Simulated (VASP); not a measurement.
# AlAs (F-43m) in VASP: a series of runs

Runs on AlAs. Level: LDA. Tasks: single point.

All numbers are computed with VASP 6.6.1; they aren't measurements. Logs are shortened: lines on timing, memory, paths and dates and some standing lists are left out, and cuts for length are marked.

### Step 1. The cell of the first run

Symmetry: F-43m, No. 216, cubic system. The conventional cell has a = 5.623 Å, b = 5.623 Å, c = 5.623 Å, α = 90.00°, β = 90.00°, γ = 90.00°. Within 3.2 Å of As (site symmetry -43m) lie 4 Al at 2.43 Å. Al (site symmetry -43m) has 4 As at 2.43 Å within 3.2 Å.

### Step 2. Single point, LDA

INCAR

```
  ALGO = Normal
  EDIFF = 1E-6
  ENCUT = 500
  GGA_COMPAT = F
  ISIF = 2
  ISMEAR = -1
  LASPH = T
  LCHARG = T
  LELF = T
  LREAL = F
  LVHAR = T
  LWAVE = F
  NBANDS = 11
  NELM = 120
  PREC = Accurate
  SIGMA = 0.05
```

KPOINTS

```
k-points
0
Gamma
  8 8 8
```

POSCAR

```
AlAs
1.0
    0.0000000000      2.8114034545      2.8114034545
    2.8114034545      0.0000000000      2.8114034545
    2.8114034545      2.8114034545      0.0000000000
As Al
1 1
Direct
    0.7500000000      0.7500000000      0.7500000000
    0.0000000000      0.0000000000      0.0000000000
```

Potentials or basis: VASP PAW LDA potentials, release 64 (As, Al).

Started as:

```console
> cat potpaw_LDA.64/As/POTCAR potpaw_LDA.64/Al/POTCAR > POTCAR
> mpirun -np 1 vasp_std > vasp.out
```

OUTCAR:

```text
EDIFF = 1E-6
   ENCUT = 500
   ISIF = 2
   ISMEAR = -1
   LASPH = T
   LREAL = F
   NELM = 120
   PREC = Accurate

 ion  position               nearest neighbor table
   1  0.750  0.750  0.750-   2 2.43   2 2.43   2 2.43   2 2.43
   2  0.000  0.000  0.000-   1 2.43   1 2.43   1 2.43   1 2.43

  LATTYP: Found a face centered cubic cell.
 ALAT       =     5.6228069090

  Lattice vectors:

 A1 = (   0.0000000000,   2.8114034545,   2.8114034545)
 A2 = (   2.8114034545,   0.0000000000,   2.8114034545)
 A3 = (   2.8114034545,   2.8114034545,   0.0000000000)

Analysis of symmetry for initial positions (statically):
=====================================================================
 Subroutine PRICEL returns:
 Original cell was already a primitive cell.

 Routine SETGRP: Setting up the symmetry group for a
 face centered cubic supercell.

 Subroutine GETGRP returns: Found 24 space group operations
 (whereof 24 operations were pure point group operations)
 out of a pool of 48 trial point group operations.

The static configuration has the point symmetry T_d .

Analysis of symmetry for dynamics (positions and initial velocities):
=====================================================================
 Subroutine PRICEL returns:
 Original cell was already a primitive cell.

 Routine SETGRP: Setting up the symmetry group for a
 face centered cubic supercell.

 Subroutine GETGRP returns: Found 24 space group operations
 (whereof 24 operations were pure point group operations)
 out of a pool of 48 trial point group operations.

The dynamic configuration has the point symmetry T_d .

 Subroutine INISYM returns: Found 24 space group operations
 (whereof 24 operations are pure point group operations),
 and found     1 'primitive' translations

----------------------------------------------------------------------------------------

                                     Primitive cell

  volume of cell :      44.4426

  direct lattice vectors                    reciprocal lattice vectors
     0.000000000  2.811403455  2.811403455    -0.177847117  0.177847117  0.177847117
     2.811403455  0.000000000  2.811403455     0.177847117 -0.177847117  0.177847117
     2.811403455  2.811403455  0.000000000     0.177847117  0.177847117 -0.177847117

  length of vectors
     3.975924895  3.975924895  3.975924895     0.308040243  0.308040243  0.308040243

  position of ions in fractional coordinates (direct lattice)
     0.750000000  0.750000000  0.750000000
     0.000000000  0.000000000  0.000000000

  ion indices of the primitive-cell ions
   primitive index   ion index
                 1           1
                 2           2

----------------------------------------------------------------------------------------

 KPOINTS: k-points

Automatic generation of k-mesh.
 Grid dimensions read from file:
 generate k-points for:    8    8    8

 Generating k-lattice:

  Cartesian coordinates                     Fractional coordinates (reciprocal lattice)
    -0.022230890  0.022230890  0.022230890     0.125000000  0.000000000  0.000000000
     0.022230890 -0.022230890  0.022230890     0.000000000  0.125000000  0.000000000
     0.022230890  0.022230890 -0.022230890     0.000000000  0.000000000  0.125000000

  Length of vectors
     0.038505030  0.038505030  0.038505030

  Shift w.r.t. Gamma in fractional coordinates (k-lattice)
     0.000000000  0.000000000  0.000000000

 Subroutine IBZKPT returns following result:
 ===========================================

 Found     29 irreducible k-points:

 Following reciprocal coordinates:
            Coordinates               Weight
  0.000000  0.000000  0.000000      1.000000
  0.125000  0.000000  0.000000      8.000000
  0.250000  0.000000  0.000000      8.000000
  0.375000  0.000000  0.000000      8.000000
  0.500000  0.000000  0.000000      4.000000
  0.125000  0.125000  0.000000      6.000000
[... 16 lines left out ...]
  0.500000  0.250000  0.125000     48.000000
 -0.375000  0.250000  0.125000     24.000000
 [... further k-points ...]
   k-points           NKPTS =     29   k-points in BZ     NKDIM =     29   number of bands    NBANDS=     11
   number of dos      NEDOS =    301   number of ions     NIONS =      2
   total plane-waves  NPLWV =  27000
   dimension x,y,z NGX =    30 NGY =   30 NGZ =   30
   dimension x,y,z NGXF=    60 NGYF=   60 NGZF=   60
   ions per type =               1   1
   NGX,Y,Z   is equivalent  to a cutoff of  12.54, 12.54, 12.54 a.u.
   NGXF,Y,Z  is equivalent  to a cutoff of  25.09, 25.09, 25.09 a.u.
 SYSTEM =  unknown system
   PREC   = accura    normal or accurate (medium, high low for compatibility)
   ISTART =      0    job   : 0-new  1-cont  2-samecut
   ICHARG =      2    charge: 1-file 2-atom 10-const
   ISPIN  =      1    spin polarized calculation?
   LNONCOLLINEAR =      F non collinear calculations
   LSORBIT =      F    spin-orbit coupling
   LASPH  =      T    aspherical Exc in radial PAW
   ENCUT  =  500.0 eV  36.75 Ry    6.06 a.u.   7.25  7.25  7.25*2*pi/ulx,y,z
   NELM   =    120;   NELMIN=  2; NELMDL= -5     # of ELM steps
   EDIFF  = 0.1E-05   stopping-criterion for ELM
   LREAL  =      F    real-space projection
   EDIFFG = 0.1E-04   stopping-criterion for IOM
   NSW    =      0    number of steps for IOM
   IBRION =     -1    ionic relax: 0-MD 1-quasi-New 2-CG
   NFREE  =      0    steps in history (QN), initial steepest desc. (CG)
   ISIF   =      2    stress and relaxation
   ISYM   =      2    0-nonsym 1-usesym 2-fastsym
   POTIM  = 0.5000    time-step for ionic-motion
   TEBEG  =    0.0;   TEEND  =   0.0 temperature during run
   PSTRESS=    0.0 pullay stress
   NELECT =       8.0000    total number of electrons
   NUPDOWN=      -1.0000    fix difference up-down
   EMIN   =  10.00;   EMAX   =-10.00  energy-range for DOS
   EFERMI =   0.00;   METHOD = LEGACY
   ISMEAR =    -1;   SIGMA  =   0.05  broadening in eV -4-tet -1-fermi 0-gaus
   EFERMI_NEDOS =   21; number of points for ismear=-14 and -15
   IALGO  =     38    algorithm
   IMIX   =      4    mixing-type and parameters
     AMIX     =   0.40;   BMIX     =  1.00
     AMIX_MAG =   1.60;   BMIX_MAG =  1.00
  volume/ion in A,a.u.               =      22.22       149.96
  Fermi-wavevector in a.u.,A,eV,Ry     =   0.924354  1.746776 11.625230  0.854430
  Thomas-Fermi vector in A             =   2.050091
   LORBIT       =      0    0 simple, 1 ext, 2 COOP (PROOUT), +10 PAW based schemes
   GGA     = CA    functional components
   LHFCALC =     F    Hartree Fock is set to
   AEXX    =    0.0000 exact exchange contribution
   IVDW    =     0    specifies the selected vdW correction
   LEPSILON=     F    determine dielectric tensor
   LRPA    =     F    only Hartree local field effects (RPA)
 non-spin polarized calculation
  energy-cutoff  :      500.00
  volume of cell :       44.44
 maximum number of plane-waves:      1158
 NGX is ok and might be reduce to    30
   NGX = 15   NGY = 15   NGZ = 15

 number of electron       8.0000001 magnetization

 Free energy of the ion-electron system (eV)
  ---------------------------------------------------
  ext. energy  EPLUGINS =         0.00000000
  ---------------------------------------------------
  free energy    TOTEN  =       -10.51348725 eV

  energy without entropy =      -10.51348721  energy(sigma->0) =      -10.51348723

 E-fermi :   4.6171     XC(G=0):  -9.3556

 val. band max:        3.9576154279   @ k =   0.0000   0.0000   0.0000
 cond. band min:       5.2617524405   @ k =   0.5000   0.5000   0.0000
 fundamental gap:      1.3041370126
 Fermi energy:         4.6170742894

 k-point     1 :       0.0000    0.0000    0.0000
  band No.  band energies     occupation
      1      -8.0506      2.00000
      2       3.9576      2.00000
      3       3.9576      2.00000
      4       3.9576      2.00000
      5       6.0014      0.00000
      6       8.2377      0.00000
      7       8.2377      0.00000
      8       8.2377      0.00000
      9      12.6978      0.00000
     10      13.0310      0.00000
     11      13.0310      0.00000

 k-point     2 :       0.1250    0.0000    0.0000
  band No.  band energies     occupation
      1      -7.8940      2.00000
      2       2.5005      2.00000
      3       3.7930      2.00000
      4       3.7930      2.00000
      5       6.7482      0.00000
      6       8.5241      0.00000
      7       8.5241      0.00000
      8       8.6451      0.00000
      9      12.3877      0.00000
     10      12.3877      0.00000
     11      13.4330      0.00000

 k-point     3 :       0.2500    0.0000    0.0000
  band No.  band energies     occupation
      1      -7.4587      2.00000
      2       0.5052      2.00000
      3       3.4694      2.00000
      4       3.4694      2.00000
      5       6.5433      0.00000
      6       8.8619      0.00000
      7       8.8619      0.00000
      8      10.4079      0.00000
      9      12.2743      0.00000
     10      12.2743      0.00000
     11      13.2348      0.00000

 k-point     4 :       0.3750    0.0000    0.0000
  band No.  band energies     occupation
      1      -6.8927      2.00000
      2      -1.0767      2.00000
      3       3.2120      2.00000
      4       3.2120      2.00000
      5       6.1887      0.00000
      6       8.7314      0.00000
      7       8.7314      0.00000
      8      11.5840      0.00000
      9      13.5940      0.00000
     10      13.5940      0.00000
     11      13.6506      0.00000
[... 239 lines left out ...]
 k-point    22 :       0.3750    0.2500    0.1250
  band No.  band energies     occupation
      1      -7.0940      2.00000
      2       0.1332      2.00000
      3       1.9465      2.00000
      4       2.9581      2.00000
      5       7.4997      0.00000
      6       8.2370      0.00000
      7       9.2049      0.00000
      8      10.4990      0.00000
      9      12.1551      0.00000
     10      14.4170      0.00000
     11      16.0007      0.00000

 k-point    23 :       0.5000    0.2500    0.1250
  band No.  band energies     occupation
      1      -6.5838      2.00000
      2      -0.9046      2.00000
      3       1.3471      2.00000
      4       2.5637      2.00000
      5       7.5947      0.00000
      6       8.3806      0.00000
      7       9.7221      0.00000
      8      10.8291      0.00000
      9      13.3251      0.00000
     10      14.5110      0.00000
     11      16.1274      0.00000

 k-point    24 :      -0.3750    0.2500    0.1250
  band No.  band energies     occupation
      1      -6.3185      2.00000
      2      -1.4001      2.00000
      3       1.1945      2.00000
      4       2.3746      2.00000
      5       7.5919      0.00000
      6       8.1407      0.00000
      7      10.6548      0.00000
      8      11.5980      0.00000
      9      12.3076      0.00000
     10      14.9641      0.00000
     11      16.2495      0.00000

 [... further k-points ...]
[... 5 lines left out ...]
  --------------------------------------------------------------------------------------
  -------------------------------------------------------------------------------------
  Total        0.1699382      0.1699382      0.1699382      0.0000000      0.0000000      0.0000000
  in kB        6.1263552      6.1263552      6.1263552      0.0000000      0.0000000      0.0000000
  external PRESSURE =       6.1263552 kB  Pullay stress =       0.0000000 kB

 VOLUME and BASIS-vectors are now :
 -----------------------------------------------------------------------------
  energy-cutoff  :      500.00
  volume of cell :       44.44
      direct lattice vectors                 reciprocal lattice vectors
     0.000000000  2.811403455  2.811403455    -0.177847117  0.177847117  0.177847117
     2.811403455  0.000000000  2.811403455     0.177847117 -0.177847117  0.177847117
     2.811403455  2.811403455  0.000000000     0.177847117  0.177847117 -0.177847117

 POSITION                                       TOTAL-FORCE (eV/Angst)
 -----------------------------------------------------------------------------------
      4.21711      4.21711      4.21711         0.000000      0.000000      0.000000
      0.00000      0.00000      0.00000        -0.000000     -0.000000     -0.000000
 -----------------------------------------------------------------------------------
    total drift:                               -0.000000     -0.000000     -0.000000

  FREE ENERGIE OF THE ION-ELECTRON SYSTEM (eV)
  ---------------------------------------------------
  free  energy   TOTEN  =       -10.5134872530 eV

  energy  without entropy=      -10.5134872102  energy(sigma->0) =      -10.51348723
```

Wall time 19 s (1 thread of Intel Xeon 8259CL, shared host); peak memory 0.15 GiB.

What came out:

```
Free energy            : -10.5135 eV
Pressure               : 0.6 GPa
Band gap on the k mesh : 1.30 eV (least direct gap 2.04 eV)
```

A k mesh can miss the band edges.

### Step 3. Single point, LDA

This run uses another cell than the first one, of 22.67 Å³/atom.

INCAR

```
SYSTEM = AlAs
ALGO     = Normal         ! electronic algorithm
EDIFF    = 1E-6           ! SCF threshold, eV
ENCUT    = 500            ! plane-wave cutoff, eV
GGA      = CA             ! functional
GGA_COMPAT= .FALSE.      
ISIF     = 2              ! what is computed and relaxed
ISMEAR   = -1             ! smearing method
LASPH    = .TRUE.         ! aspherical terms in the spheres
LCHARG   = .FALSE.        ! write CHGCAR
LREAL    = .FALSE.        ! projectors in reciprocal space
LWAVE    = .FALSE.        ! write WAVECAR
NBANDS   = 11             ! bands
NELM     = 120            ! most SCF steps
PREC     = Accurate       ! precision mode
SIGMA    = 0.05           ! smearing width, eV
```

KPOINTS

```
k-points
0
G
  8 8 8
  0 0 0
```

POSCAR

```
AlAs
1.0
    0.0000000000      2.8304000000      2.8304000000
    2.8304000000      0.0000000000      2.8304000000
    2.8304000000      2.8304000000      0.0000000000
As Al
1 1
Direct
    0.7500000000      0.7500000000      0.7500000000
    0.0000000000      0.0000000000      0.0000000000
```

Potentials or basis: VASP PAW LDA potentials, release 64 (As, Al).

Started as:

```console
> cat potpaw_LDA.64/As/POTCAR potpaw_LDA.64/Al/POTCAR > POTCAR
> mpirun -np 1 vasp_std > vasp.out
```

It took 18 s on 1 thread of Intel Xeon 8259CL, shared host; peak memory 0.15 GiB.

Results (log left out):

```yaml
Free_energy: -10.5126 eV
Pressure: -0.9 GPa
Band_gap_on_the_k_mesh: 1.34 eV (least direct gap 1.88 eV)
```

Levels at points of the mesh, in eV from the valence-band top:
```csv
k point,band 2,band 3,band 4,band 5,band 6,band 7
"(0.00, 0.00, 0.00)",0.00,0.00,0.00,1.88,4.25,4.25
"(0.50, 0.00, 0.00)",-5.60,-0.82,-0.82,2.02,4.64,4.64
"(0.50, 0.50, 0.00)",-5.45,-2.18,-2.18,1.34,2.20,10.20
```

### Step 4. Single point, LDA

This run uses another cell than the first one, of 23.13 Å³/atom.

INCAR

```
SYSTEM = AlAs
PREC     = Accurate       ! precision mode
ENCUT    = 500            ! plane-wave cutoff, eV
EDIFF    = 1E-6           ! SCF threshold, eV
ISMEAR   = -1             ! smearing method
SIGMA    = 0.05           ! smearing width, eV
LREAL    = .FALSE.        ! projectors in reciprocal space
LASPH    = .TRUE.         ! aspherical terms in the spheres
NELM     = 120            ! most SCF steps
ALGO     = Normal         ! electronic algorithm
ISIF     = 2              ! what is computed and relaxed
LWAVE    = .FALSE.        ! write WAVECAR
LCHARG   = .FALSE.        ! write CHGCAR
GGA      = CA             ! functional
NBANDS   = 11             ! bands
GGA_COMPAT= .FALSE.
```

KPOINTS

```
Automatic mesh
0
G
  8 8 8
  0 0 0
```

POSCAR

```
AlAs
1.0
    0.0000000000      2.8491449171      2.8491449171
    2.8491449171      0.0000000000      2.8491449171
    2.8491449171      2.8491449171      0.0000000000
As Al
1 1
Direct
    0.7500000000      0.7500000000      0.7500000000
    0.0000000000      0.0000000000      0.0000000000
```

Started as:

```console
> cat potpaw_LDA.64/As/POTCAR potpaw_LDA.64/Al/POTCAR > POTCAR
> mpirun -np 1 vasp_std > vasp.out
```

It took 20 s on 1 thread of Intel Xeon 8259CL, shared host; peak memory 0.15 GiB.

The run converged. Its results:

- Free energy: -10.5036 eV
- Pressure: -2.3 GPa
- Band gap on the k mesh: 1.37 eV (least direct gap 1.73 eV)

Levels at points of the mesh, in eV from the valence-band top:
```
           k point  band 1  band 2  band 3  band 4  band 5  band 6  band 7  band 8
(0.00, 0.00, 0.00)  -11.79    0.00    0.00    0.00    1.73    4.21    4.21    4.21
(0.50, 0.00, 0.00)  -10.42   -5.51   -0.81   -0.81    1.95    4.62    4.62    7.54
(0.50, 0.50, 0.00)   -9.89   -5.38   -2.13   -2.13    1.37    2.19   10.05   10.05
```

A k mesh can miss the band edges. A hybrid or GW would open this gap; LDA tends to underestimate it.

### Step 5. Summary

| cell | gap on the mesh (eV) | pressure (GPa) |
| --- | --- | --- |
| a = 3.976 Å, angles 60.0°, 2 atoms | 1.30 | 0.6 |
| a = 4.003 Å, angles 60.0°, 2 atoms | 1.34 | -0.9 |
| a = 4.029 Å, angles 60.0°, 2 atoms | 1.37 | -2.3 |

Alike in all rows: task single point; level LDA; potentials or basis VASP PAW LDA potentials, release 64 (As, Al); no spin polarisation; k mesh 8 × 8 × 8; cutoff (eV) 500; smearing fermi-dirac 0.05 eV.

Total energies depend on the potentials used, so only differences within one code and one set of settings carry meaning.
